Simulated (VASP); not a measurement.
Runs of VASP 6.6.1 on Tl. The structure is that of space group Im-3m (No. 229), or close to it. The cells are those of the table. This isn't the form of Tl at room conditions, which is hcp.

```tsv
task	spin	cell	k mesh	cutoff (eV)	gap on the mesh (eV)	pressure (GPa)
single point	non-collinear, zero start, SOC	a = 3.394 Å, angles 109.5°, 1 atom	11 × 11 × 11	520	-	-0.4
single point	off	a = 3.348 Å, angles 109.5°, 1 atom	13 × 13 × 13	520	none	(b)
relaxation of cell and atoms	off	relaxed from a = 3.315 Å, angles 109.5°, 1 atom	12 × 12 × 12	600	none	-0.1
single point	off	a = 3.252 Å, angles 109.5°, 1 atom	13 × 13 × 13	520	none	5.7
single point	off	a = 3.482 Å, angles 109.5°, 1 atom	13 × 13 × 13	520	none	-2.0
single point	off	a = 3.525 Å, angles 109.5°, 1 atom	13 × 13 × 13	520	none	-2.7
single point	off	a = 3.394 Å, angles 109.5°, 1 atom	12 × 12 × 12	520	none	0.0
single point	off	a = 3.301 Å, angles 109.5°, 1 atom	13 × 13 × 13	520	none	(a)
single point	off	a = 3.394 Å, angles 109.5°, 1 atom	13 × 13 × 13	520	none	0.0
single point	off	a = 3.394 Å, angles 109.5°, 1 atom	19 × 19 × 19	520	none	0.0
single point	off	a = 3.439 Å, angles 109.5°, 1 atom	13 × 13 × 13	520	none	-1.1
```

Alike in all rows: level r2SCAN; potentials or basis VASP PAW PBE potentials, release 64 (Tl_d); smearing fermi-dirac 0.1 eV.

Question: Fill in the values left out.

Answer: (a) 3.3; (b) 1.4.

Caveats: the PAW data sets were made with another functional, which shifts forces and pressure a little; spin-orbit coupling is left out, which moves the levels of the heavy elements (at least some runs); the cell stands under pressure (at least some runs).

A k mesh can miss the band edges, and rows without SOC leave out spin-orbit coupling on Tl.

A gap of «none» marks levels without a gap at the run's occupations.

Wall-clock times: r2SCAN single point (9 runs), 85 s to 7.2 min each; r2SCAN cell relaxation, 4.4 min; r2SCAN single point with spin-orbit coupling, 14 min. They ran on one MPI rank of Intel Xeon 8259CL. Launch command of the longest: `mpirun -np 1 vasp_ncl > vasp.out`. Each time covers all that its run computed. The hosts were shared, so the times are rough.
